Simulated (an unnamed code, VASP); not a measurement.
**LiF in VASP and in the unnamed code**

```
Li F
1.0
     3.06462    0.00000    0.00000
    -1.53231    2.65404    0.00000
     0.00000    0.00000   22.14866
Li F
9 9
Direct
  0.00000 0.00000 0.00016
  0.33333 0.66667 0.11041
  0.00000 0.00000 0.22098
  0.66667 0.33333 0.33278
  0.33333 0.66667 0.44426
  0.66667 0.33333 0.55479
  0.00000 0.00000 0.66633
  0.66667 0.33333 0.77686
  0.33333 0.66667 0.88867
  0.00000 0.00000 0.08417
  0.33333 0.66667 0.19447
  0.00000 0.00000 0.30568
  0.66667 0.33333 0.41744
  0.33333 0.66667 0.52829
  0.66667 0.33333 0.63948
  0.00000 0.00000 0.75036
  0.66667 0.33333 0.86156
  0.33333 0.66667 0.97332
```

Alike in both runs: functional PBEsol; k mesh 9 × 9 × 2; occupations gaussian, width 0.02 eV; no spin polarisation.

The unnamed code relaxed the structure, and its values are those at the end. VASP's run is a single point on that final structure, the one shown.

|  | VASP | unnamed code |
| --- | --- | --- |
| version | VASP 6.6.1 | unnamed code |
| potentials or method | VASP PAW PBE potentials, release 64 (Li_sv, F) | scalar-relativistic, plane waves, PAW |
| plane-wave cutoff (eV) | 520 | 420 |
| valence electrons in the cell | 90 | 90 |

|  | VASP | unnamed code | unnamed code less VASP |
| --- | --- | --- | --- |
| gap on the k mesh at the Fermi level (eV) | 7.64 | 7.65 | +0.012 |
| least direct gap on the mesh (eV) | 7.64 | 7.65 | +0.012 |

VASP's potentials were made for PBE, not for PBEsol. The functional is the same, so the differences come from potentials, cutoffs and numerics.

Noted on VASP's run: the cutoff is under 1.25 times that of the potentials, so the pressure is a little rough.

Cost of the runs:

- unnamed code: 256 s of wall time on 1 thread of an Arm Neoverse V1, started by `dft run input.yaml --threads 1 --pin off --max-ram 2560MiB --backend cpu --events-out ev --progress --plain --runs-dir out`.

Each run was timed once on a host shared with other jobs, which can slow it. The unnamed code's time covers its whole relaxation, of 9 steps. The unnamed code was a development build.
